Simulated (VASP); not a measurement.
LiY:

```xyz
4
Lattice="1.9377 -5.1126 0.0000 1.9377 5.1126 0.0000 0.0000 0.0000 3.8492" Properties=species:S:1:pos:R:3 pbc="T T T"
Li    1.9377   -3.6197    2.8869
Li    1.9377    3.6197    0.9623
Y     1.9377   -0.5113    2.8869
Y     1.9377    0.5113    0.9623
```

- Program: VASP 6.6.1
- Task: relaxation of cell and atoms
- Functional: PBE
- Potentials or basis: VASP PAW PBE potentials, release 64 (Li_sv, Y_sv)
- Cutoff: 600 eV
- k mesh: 6 × 6 × 4
- Occupations: gaussian, width 0.1 eV
- Spin: no spin polarisation

At the start: pressure 29.9 GPa; volume 19.07 Å³/atom.

Q: Where does the relaxation end?

A: Over 14 steps the energy falls by 1415.6 meV/atom and the volume is 25.17 Å³/atom (+32.0 %); space group Cmcm (No. 63, to 0.1 Å) before and after.

Step by step:
| step | energy change (eV) | largest force (eV/Å) | pressure (GPa) | volume (Å³) |
| --- | --- | --- | --- | --- |
| 1 | 0.0000 | 8.7756 | 29.90 | 76.27 |
| 2 | -5.0603 | 0.4337 | -3.35 | 121.12 |
| 3 | -5.0506 | 0.6122 | -0.71 | 108.65 |
| 4 | -5.1046 | 0.3506 | -2.11 | 114.90 |
| 5 | -5.3827 | 0.2356 | -1.53 | 109.65 |
| 6 | -5.5820 | 0.1592 | -0.33 | 103.67 |
| 7 | -5.3633 | 0.4759 | 4.51 | 91.16 |
| 8 | -5.6220 | 0.1543 | 0.55 | 100.45 |
| 9 | -5.6233 | 0.1681 | 0.77 | 99.71 |
| 10 | -5.6567 | 0.1130 | 0.08 | 101.02 |
| 11 | -5.6591 | 0.0904 | -0.16 | 101.48 |
| 12 | -5.6591 | 0.0921 | -0.14 | 101.45 |
| 13 | -5.6618 | 0.0576 | -0.05 | 101.00 |
| 14 | -5.6624 | 0.0303 | 0.02 | 100.67 |

Final structure:
```cif
data_structure
_symmetry_space_group_name_H-M 'P 1'
_symmetry_Int_Tables_number 1
_cell_length_a 6.0493
_cell_length_b 6.0493
_cell_length_c 5.1391
_cell_angle_alpha 90.000
_cell_angle_beta 90.000
_cell_angle_gamma 147.634
_cell_volume 100.67
loop_
_atom_site_label
_atom_site_type_symbol
_atom_site_fract_x
_atom_site_fract_y
_atom_site_fract_z
_atom_site_occupancy
Li1 Li 0.85169 0.14831 0.75000 1
Li2 Li 0.14831 0.85169 0.25000 1
Y1 Y 0.59504 0.40496 0.75000 1
Y2 Y 0.40496 0.59504 0.25000 1
```

Caveat: the k points lie up to 0.32 Å⁻¹ apart in the final cell; the cutoff is under 1.25 times the usual one of these potentials, so pressure, stress and relaxed cells hold a basis-set (Pulay) error; the volume moved by over 15 % at a fixed basis, so the end points are rough.

Time and hardware: the PBE cell relaxation behind this (4 atoms in its input) took 7.3 min of wall time on one MPI rank of Intel Xeon 6975P-C (Granite Rapids). The command was `mpirun -np 1 vasp_std > vasp.out`. The host was shared with other jobs.
